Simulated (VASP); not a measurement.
## InSe: single point with PBEsol

InSe, a slab with vacuum:

```
Se In
1.0
     4.06843    0.00000    0.00000
    -2.03422    3.52337    0.00000
     0.00000    0.00000   30.58000
Se In
2 2
Direct
  0.66667 0.33333 0.24897
  0.66667 0.33333 0.42141
  0.33333 0.66667 0.28956
  0.33333 0.66667 0.38077
```

* Program: VASP 6.6.1
* Task: single point
* Functional: PBEsol
* Potentials or basis: VASP PAW PBE potentials, release 64 (Se, In_d)
* Cutoff: 400 eV
* k mesh: 12 × 12 × 1
* Occupations: gaussian, width 0.04 eV
* Spin: no spin polarisation
* Dipole correction: yes
* Further INCAR settings: ALGO = Normal; EDIFF = 1e-06; NBANDS = 27; NELMDL = -8

| Property | Result |
| --- | --- |
| Largest force | 0.086 eV/Å |
| Band gap on the k mesh | 1.31 eV (least direct gap 1.39 eV) |

Forces on the atoms (eV/Å):
```
Se   0.000  0.000 -0.027
Se   0.000  0.000  0.017
In   0.000  0.000  0.086
In   0.000  0.000 -0.076
```

Levels at points of the mesh, in eV from the valence-band top:
```
           k point  band 15  band 16  band 17  band 18  band 19  band 20  band 21  band 22  band 23  band 24
(0.00, 0.00, 0.00)    -0.71    -0.71    -0.63    -0.63    -0.08     1.31     2.47     4.77     4.77     5.56
(0.50, 0.00, 0.00)    -2.58    -1.75    -1.61    -1.56    -0.98     2.15     2.16     4.09     4.39     5.14
```

It took 9.2 min on 1 thread of Intel Xeon 8481C, with other jobs on the host, peak memory 0.47 GiB.

Caveat: the PAW data sets were made with another functional, which shifts forces and pressure a little; spin-orbit coupling is left out, which moves the levels of the heavy elements.
